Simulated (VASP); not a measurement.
# Ti (P6_3/mmc) in VASP: single point with PBEsol

Aim: the single point of Ti with PBEsol.

Everything below comes from runs of VASP 6.6.1. Logs are shortened: lines on timing, memory, paths and dates and some standing lists are left out, and cuts for length are marked.

## 1. The cell of the first run

The structure is hexagonal, space group P6_3/mmc (No. 194). Conventional cell: a = 2.891 Å, b = 2.891 Å, c = 4.629 Å, α = 90.00°, β = 90.00°, γ = 120.00°. Ti (site symmetry -6m2) has 12 Ti at 2.85 to 2.89 Å within 3.8 Å.

## 2. Single point, PBEsol

Contents of INCAR:

```
PREC = Accurate
ENCUT = 500
EDIFF = 1E-6
ISMEAR = 0
SIGMA = 0.1
LREAL = False
LASPH = True
NELM = 120
ALGO = Normal
ISIF = 2
LWAVE = False
LCHARG = False
GGA = PS
NBANDS = 19
GGA_COMPAT = False
```

Contents of KPOINTS:

```
regular mesh
0
Gamma
  7 7 4
```

Contents of POSCAR:

```
Ti
1.0
    2.8910828252      0.0000000000      0.0000000000
   -1.4455414126      2.5037511711      0.0000000000
    0.0000000000      0.0000000000      4.6291876045
Ti
2
Direct
    0.3333333333      0.6666666667      0.2500000000
    0.6666666667      0.3333333333      0.7500000000
```

Potentials or basis: VASP PAW PBE potentials, release 64 (Ti_sv).

On the command line:

```console
cat potpaw_PBE.64/Ti_sv/POTCAR > POTCAR
mpirun -np 1 vasp_std > vasp.out
```

OUTCAR:

```text
PREC = Accurate
   ENCUT = 500
   EDIFF = 1E-6
   ISMEAR = 0
   LREAL = False
   LASPH = True
   NELM = 120
   ISIF = 2
   GGA = PS

 ion  position               nearest neighbor table
   1  0.333  0.667  0.250-   2 2.85   2 2.85   2 2.85   2 2.85   2 2.85   2 2.85
   2  0.667  0.333  0.750-   1 2.85   1 2.85   1 2.85   1 2.85   1 2.85   1 2.85

  LATTYP: Found a hexagonal cell.
 ALAT       =     2.8910828252
 C/A-ratio  =     1.6011950831

  Lattice vectors:

 A1 = (   2.8910828252,   0.0000000000,   0.0000000000)
 A2 = (  -1.4455414126,   2.5037511711,   0.0000000000)
 A3 = (   0.0000000000,   0.0000000000,   4.6291876045)

Analysis of symmetry for initial positions (statically):
=====================================================================
 Subroutine PRICEL returns:
 Original cell was already a primitive cell.

 Routine SETGRP: Setting up the symmetry group for a
 hexagonal supercell.

 Subroutine GETGRP returns: Found 24 space group operations
 (whereof 12 operations were pure point group operations)
 out of a pool of 24 trial point group operations.

The static configuration has the point symmetry D_3d.
 The point group associated with its full space group is D_6h.

Analysis of symmetry for dynamics (positions and initial velocities):
=====================================================================
 Subroutine PRICEL returns:
 Original cell was already a primitive cell.

 Routine SETGRP: Setting up the symmetry group for a
 hexagonal supercell.

 Subroutine GETGRP returns: Found 24 space group operations
 (whereof 12 operations were pure point group operations)
 out of a pool of 24 trial point group operations.

The dynamic configuration has the point symmetry D_3d.
 The point group associated with its full space group is D_6h.

 Subroutine INISYM returns: Found 24 space group operations
 (whereof 12 operations are pure point group operations),
 and found     1 'primitive' translations

----------------------------------------------------------------------------------------

                                     Primitive cell

  volume of cell :      33.5086

  direct lattice vectors                    reciprocal lattice vectors
     2.891082825  0.000000000  0.000000000     0.345891163  0.199700356  0.000000000
    -1.445541413  2.503751171  0.000000000     0.000000000  0.399400712  0.000000000
     0.000000000  0.000000000  4.629187605     0.000000000  0.000000000  0.216020625

  length of vectors
     2.891082825  2.891082825  4.629187605     0.399400712  0.399400712  0.216020625

  position of ions in fractional coordinates (direct lattice)
     0.333333333  0.666666667  0.250000000
     0.666666667  0.333333333  0.750000000

  ion indices of the primitive-cell ions
   primitive index   ion index
                 1           1
                 2           2

----------------------------------------------------------------------------------------

 KPOINTS: regular mesh

Automatic generation of k-mesh.
 Grid dimensions read from file:
 generate k-points for:    7    7    4

 Generating k-lattice:

  Cartesian coordinates                     Fractional coordinates (reciprocal lattice)
     0.049413023  0.028528622  0.000000000     0.142857143  0.000000000  0.000000000
     0.000000000  0.057057245  0.000000000     0.000000000  0.142857143  0.000000000
     0.000000000  0.000000000  0.054005156     0.000000000  0.000000000  0.250000000

  Length of vectors
     0.057057245  0.057057245  0.054005156

  Shift w.r.t. Gamma in fractional coordinates (k-lattice)
     0.000000000  0.000000000  0.000000000

 Subroutine IBZKPT returns following result:
 ===========================================

 Found     24 irreducible k-points:

 Following reciprocal coordinates:
            Coordinates               Weight
  0.000000  0.000000  0.000000      1.000000
  0.142857  0.000000  0.000000      6.000000
  0.285714  0.000000  0.000000      6.000000
  0.428571 -0.000000  0.000000      6.000000
  0.142857  0.142857  0.000000      6.000000
  0.285714  0.142857  0.000000     12.000000
[... 16 lines left out ...]
  0.428571  0.142857  0.500000      6.000000
  0.285714  0.285714  0.500000      6.000000
   k-points           NKPTS =     24   k-points in BZ     NKDIM =     24   number of bands    NBANDS=     19
   number of dos      NEDOS =    301   number of ions     NIONS =      2
   total plane-waves  NPLWV =  20736
   dimension x,y,z NGX =    24 NGY =   24 NGZ =   36
   dimension x,y,z NGXF=    48 NGYF=   48 NGZF=   72
   ions per type =               2
   NGX,Y,Z   is equivalent  to a cutoff of  13.80, 13.80, 12.93 a.u.
   NGXF,Y,Z  is equivalent  to a cutoff of  27.60, 27.60, 25.86 a.u.
 SYSTEM =  unknown system
   PREC   = accura    normal or accurate (medium, high low for compatibility)
   ISTART =      0    job   : 0-new  1-cont  2-samecut
   ICHARG =      2    charge: 1-file 2-atom 10-const
   ISPIN  =      1    spin polarized calculation?
   LNONCOLLINEAR =      F non collinear calculations
   LSORBIT =      F    spin-orbit coupling
   LASPH  =      T    aspherical Exc in radial PAW
   ENCUT  =  500.0 eV  36.75 Ry    6.06 a.u.   5.27  5.27  8.44*2*pi/ulx,y,z
   NELM   =    120;   NELMIN=  2; NELMDL= -5     # of ELM steps
   EDIFF  = 0.1E-05   stopping-criterion for ELM
   LREAL  =      F    real-space projection
   EDIFFG = 0.1E-04   stopping-criterion for IOM
   NSW    =      0    number of steps for IOM
   IBRION =     -1    ionic relax: 0-MD 1-quasi-New 2-CG
   NFREE  =      0    steps in history (QN), initial steepest desc. (CG)
   ISIF   =      2    stress and relaxation
   ISYM   =      2    0-nonsym 1-usesym 2-fastsym
   POTIM  = 0.5000    time-step for ionic-motion
   TEBEG  =    0.0;   TEEND  =   0.0 temperature during run
   PSTRESS=    0.0 pullay stress
   NELECT =      24.0000    total number of electrons
   NUPDOWN=      -1.0000    fix difference up-down
   EMIN   =  10.00;   EMAX   =-10.00  energy-range for DOS
   EFERMI =   0.00;   METHOD = LEGACY
   ISMEAR =     0;   SIGMA  =   0.10  broadening in eV -4-tet -1-fermi 0-gaus
   EFERMI_NEDOS =   21; number of points for ismear=-14 and -15
   IALGO  =     38    algorithm
   IMIX   =      4    mixing-type and parameters
     AMIX     =   0.40;   BMIX     =  1.00
     AMIX_MAG =   1.60;   BMIX_MAG =  1.00
  volume/ion in A,a.u.               =      16.75       113.06
  Fermi-wavevector in a.u.,A,eV,Ry     =   1.464737  2.767952 29.190694  2.145455
  Thomas-Fermi vector in A             =   2.580678
   LORBIT       =      0    0 simple, 1 ext, 2 COOP (PROOUT), +10 PAW based schemes
   GGA     = PS    functional components
   LHFCALC =     F    Hartree Fock is set to
   AEXX    =    0.0000 exact exchange contribution
   IVDW    =     0    specifies the selected vdW correction
   LEPSILON=     F    determine dielectric tensor
   LRPA    =     F    only Hartree local field effects (RPA)
 non-spin polarized calculation
 Gauss-broadening in eV      SIGMA  =   0.10
  energy-cutoff  :      500.00
  volume of cell :       33.51
 maximum number of plane-waves:       862
 NGX is ok and might be reduce to    24

 number of electron      24.0000001 magnetization

 Free energy of the ion-electron system (eV)
  ---------------------------------------------------
  ext. energy  EPLUGINS =         0.00000000
  ---------------------------------------------------
  free energy    TOTEN  =       -16.68544406 eV

  energy without entropy =      -16.67436167  energy(sigma->0) =      -16.67990286

 E-fermi :   8.6569     XC(G=0): -11.8095

 val. band max:        8.6443084849   @ k =   0.2857   0.2857   0.2500
 cond. band min:       8.6993220647   @ k =   0.1429   0.0000   0.0000
 fundamental gap:      0.0550135798
 Fermi energy:         8.6568769822

 k-point     1 :       0.0000    0.0000    0.0000
  band No.  band energies     occupation
      1     -47.9798      2.00000
      2     -47.8248      2.00000
      3     -24.6954      2.00000
      4     -23.9837      2.00000
      5     -23.9837      2.00000
      6     -23.9057      2.00000
[... 11 lines left out ...]
     18      10.3302      0.00000
     19      11.8950      0.00000

 k-point     2 :       0.1429    0.0000    0.0000
  band No.  band energies     occupation
      1     -47.9566      2.00000
      2     -47.8152      2.00000
      3     -24.6457      2.00000
      4     -24.0876      2.00000
      5     -24.0169      2.00000
      6     -23.9827      2.00000
[... 11 lines left out ...]
     18      10.2701      0.00000
     19      12.0399      0.00000

 k-point     3 :       0.2857    0.0000    0.0000
  band No.  band energies     occupation
      1     -47.9010      2.00000
      2     -47.7964      2.00000
      3     -24.5176      2.00000
      4     -24.3240      2.00000
      5     -24.2096      2.00000
      6     -24.0871      2.00000
[... 11 lines left out ...]
     18      11.2137      0.00000
     19      12.2251      0.00000

 k-point     4 :       0.4286   -0.0000    0.0000
  band No.  band energies     occupation
      1     -47.8487      2.00000
      2     -47.7887      2.00000
      3     -24.5145      2.00000
      4     -24.3818      2.00000
      5     -24.3769      2.00000
      6     -24.1406      2.00000
[... 11 lines left out ...]
     18      12.3060      0.00000
     19      12.4630      0.00000

 k-point     5 :       0.1429    0.1429    0.0000
  band No.  band energies     occupation
      1     -47.9171      2.00000
      2     -47.8010      2.00000
      3     -24.5563      2.00000
      4     -24.2179      2.00000
      5     -24.1897      2.00000
      6     -24.0417      2.00000
[... 11 lines left out ...]
     18      11.1135      0.00000
     19      12.1127      0.00000
[... 334 lines left out ...]
      2     -47.8594      2.00000
      3     -24.3896      2.00000
      4     -24.3896      2.00000
      5     -24.0737      2.00000
      6     -24.0737      2.00000
[... 11 lines left out ...]
     18      11.5665      0.00000
     19      11.9663      0.00000

 k-point    22 :       0.2857    0.1429    0.5000
  band No.  band energies     occupation
      1     -47.8254      2.00000
      2     -47.8254      2.00000
      3     -24.5084      2.00000
      4     -24.5084      2.00000
      5     -24.1424      2.00000
      6     -24.1424      2.00000
[... 11 lines left out ...]
     18      12.1263      0.00000
     19      12.6487      0.00000

 k-point    23 :       0.4286    0.1429    0.5000
  band No.  band energies     occupation
      1     -47.8103      2.00000
      2     -47.8103      2.00000
      3     -24.5694      2.00000
      4     -24.5694      2.00000
      5     -24.1745      2.00000
      6     -24.1745      2.00000
[... 11 lines left out ...]
     18      12.0449      0.00000
     19      13.6431      0.00000

 k-point    24 :       0.2857    0.2857    0.5000
  band No.  band energies     occupation
      1     -47.8065      2.00000
      2     -47.8065      2.00000
      3     -24.5122      2.00000
      4     -24.5122      2.00000
      5     -24.2678      2.00000
      6     -24.2678      2.00000
[... 11 lines left out ...]
     18      12.0237      0.00000
     19      14.6843      0.00000

------------------------ aborting loop because EDIFF is reached ----------------------------------------

  FORCE on cell =-STRESS in cart. coord.  units (eV):
  Direction    XX          YY          ZZ          XY          YZ          ZX
  --------------------------------------------------------------------------------------
  -------------------------------------------------------------------------------------
  Total       -0.0823295     -0.0823295     -0.0779797      0.0000000     -0.0000000      0.0000000
  in kB       -3.9364931     -3.9364931     -3.7285133      0.0000000     -0.0000000      0.0000000
  external PRESSURE =      -3.8671665 kB  Pullay stress =       0.0000000 kB

 VOLUME and BASIS-vectors are now :
 -----------------------------------------------------------------------------
  energy-cutoff  :      500.00
  volume of cell :       33.51
      direct lattice vectors                 reciprocal lattice vectors
     2.891082825  0.000000000  0.000000000     0.345891163  0.199700356  0.000000000
    -1.445541413  2.503751171  0.000000000     0.000000000  0.399400712  0.000000000
     0.000000000  0.000000000  4.629187605     0.000000000  0.000000000  0.216020625

 POSITION                                       TOTAL-FORCE (eV/Angst)
 -----------------------------------------------------------------------------------
     -0.00000      1.66917      1.15730         0.000000      0.000000      0.000000
      1.44554      0.83458      3.47189        -0.000000     -0.000000      0.000000
 -----------------------------------------------------------------------------------
    total drift:                               -0.000000      0.000000     -0.000000

  FREE ENERGIE OF THE ION-ELECTRON SYSTEM (eV)
  ---------------------------------------------------
  free  energy   TOTEN  =       -16.6854440559 eV

  energy  without entropy=      -16.6743616735  energy(sigma->0) =      -16.67990286
```

It took 13 s on 1 thread of Intel Xeon 8481C, shared host; peak memory 0.15 GiB.

Results:

* Free energy: -16.6854 eV
* Pressure: -0.4 GPa
* Band gap on the k mesh: zero (bands 12 and 13 overlap by 1.00 eV)

Levels at points of the mesh, in eV from the Fermi level:
```
           k point  band 9  band 10  band 11  band 12  band 13  band 14  band 15  band 16
(0.00, 0.00, 0.00)   -6.36    -2.86     0.72     0.73     0.73     0.78     1.24     1.24
(0.00, 0.00, 0.50)   -4.48    -4.48    -0.02    -0.02     0.65     0.65     0.65     0.65
```

Caveat: the PAW data sets were made with another functional, which shifts forces and pressure a little.

The gap in the log of VASP goes by the Fermi energy; the results here count the filled bands.